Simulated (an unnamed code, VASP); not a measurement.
**NbPdSe3 in VASP and in the unnamed code**

```xyz
5
Lattice="5.6014 0.0000 0.0000 -2.8007 4.8510 0.0000 0.0000 0.0000 5.0566" Properties=species:S:1:pos:R:3 pbc="T T T"
Nb    0.0000    0.0000    0.0000
Pd    0.0000    0.0000    2.5283
Se    2.8007    0.0000    2.5283
Se   -1.4004    2.4255    2.5283
Se    1.4004    2.4255    2.5283
```

Alike in both runs: functional PBE; k mesh 12 × 12 × 8; occupations gaussian, width 0.1 eV; collinear spin.

The unnamed code relaxed the structure, and its values are those at the end. VASP's run is a single point on that final structure, the one shown.

```csv
,VASP,unnamed code
version,VASP 6.6.1,unnamed code
potentials or method,"VASP PAW PBE potentials, release 64 (Nb_sv, Pd, Se)","scalar-relativistic, plane waves, PAW"
plane-wave cutoff (eV),520,420
valence electrons in the cell,41,79
```

```tsv
	VASP	unnamed code	unnamed code less VASP
gap on the k mesh at the Fermi level (eV)	none	none	-
pressure (GPa)	0.0	0.0	+0.03
net moment per atom (μB)	0.61	0.61	-0.001
size of the moment on the site where the two differ most (μB)	2.20	1.86	-0.339
```

Site moments also hang on the region over which each program counts them. A gap of «none» marks a metal or a gap that the smearing closes. The functional is the same, so the differences come from potentials, cutoffs and numerics. VASP's potentials hold 41 valence electrons a cell and the unnamed code's 79, so a difference there can come from the potentials and not from the codes.

Run times:

- unnamed code: 16 min of wall time on 1 thread of an Intel Xeon at 2.5 GHz (Skylake/Cascade Lake), started by `dft run input.yaml --threads 1 --pin off --max-ram 2560MiB --backend cpu --events-out ev --progress --plain --runs-dir out`.

Each time is that of a single run on a shared host, so it is rough. The unnamed code's time covers its whole relaxation, of 5 steps. The unnamed code was a development build. These times show the scale of the cost.
